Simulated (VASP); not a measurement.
Input of a VASP 6.6.1 run:

The input INCAR:

```
SYSTEM = CdSe
PREC     = Accurate       ! precision mode
ENCUT    = 500            ! plane-wave cutoff, eV
EDIFF    = 1E-6           ! SCF threshold, eV
ISMEAR   = 0              ! smearing method
SIGMA    = 0.01           ! smearing width, eV
LREAL    = .False.        ! projectors in reciprocal space
LASPH    = .True.         ! aspherical terms in the spheres
NELM     = 120            ! most SCF steps
ALGO     = Normal         ! electronic algorithm
ISIF     = 2              ! what is computed and relaxed
LWAVE    = .False.        ! write WAVECAR
LCHARG   = .False.        ! write CHGCAR
GGA      = PE             ! functional
NBANDS   = 26             ! bands
GGA_COMPAT= .False.
```

File KPOINTS:

```
Automatic mesh
0
Gamma
  7 7 4
  0 0 0
```

POSCAR

```
CdSe
1.0
    4.3402366643      0.0000000000      0.0000000000
   -2.1701183321      3.7587552097      0.0000000000
    0.0000000000      0.0000000000      7.0778382079
Cd Se
2 2
Direct
    0.6739208957      0.3257838223      0.4986796005
    0.3257838227      0.6739208957      0.9986796006
    0.6619618997      0.3383333821      0.8771803999
    0.3383333825      0.6619618997      0.3771803998
```

Potentials or basis: VASP PAW PBE potentials, release 64 (Cd, Se).

The run is started by

```sh
$ cat potpaw_PBE.64/Cd/POTCAR potpaw_PBE.64/Se/POTCAR > POTCAR
$ mpirun -np 1 vasp_std > vasp.out
```

Estimate the band gap on the k mesh.

0.61 eV.

What does it give for the largest force?

0.122 eV/Å.

Stress tensor (GPa, compression positive):
```
1.83 0.14 0.01
0.14 1.99 0.01
0.01 0.01 1.38
```

Caveat: semilocal functionals underestimate gaps, and a narrow one can read as zero.

Time and hardware: the PBE single point behind this (4 atoms in its input) needed 3.4 min on one MPI rank of Intel Xeon 8259CL. The host was shared with other jobs.
